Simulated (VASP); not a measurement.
**N: single point with LDA**

N:

```
N
1.0
     3.20902    0.00000    0.00000
    -1.60451    2.77909    0.00000
     0.00000    0.00000    5.51692
N
2
Direct
  0.00000 0.00000 0.00000
  0.00000 0.00000 0.50000
```

```
Program                : VASP 6.6.1
Task                   : single point
Functional             : LDA
Potentials or basis    : VASP PAW LDA potentials, release 64 (N)
Cutoff                 : 600 eV
k mesh                 : 8 × 8 × 4
Occupations            : methfessel-paxton, width 0.15 eV
Spin                   : no spin polarisation
Dipole correction      : no
Further INCAR settings : ALGO = Normal; EDIFF = 1e-06; NBANDS = 12
```

```
Pressure               : -17.5 GPa
Band gap on the k mesh : zero (band 5 reaches -3.47 eV, above the bottom of band 6 at -4.77 eV)
```

Stress tensor (GPa, compression positive):
```
-15.85   0.00   0.00
  0.00 -15.85   0.00
  0.00   0.00 -20.76
```

Levels at points of the mesh, in eV from the Fermi level:
```tsv
k point	band 2	band 3	band 4	band 5	band 6	band 7	band 8	band 9
(0.00, 0.00, 0.00)	-11.30	-1.94	0.59	0.59	0.95	0.95	1.28	7.98
(0.50, 0.00, 0.00)	-10.79	-1.63	-1.24	-0.72	0.17	0.62	1.47	11.23
(0.00, 0.00, 0.50)	-11.80	-0.44	-0.44	0.77	0.77	0.77	0.77	9.38
(0.50, 0.00, 0.50)	-11.21	-1.21	-1.21	0.05	0.05	0.39	0.39	11.97
```

It took 27 s on 1 thread of Intel Xeon 8259CL (shared host), peak memory 0.15 GiB.
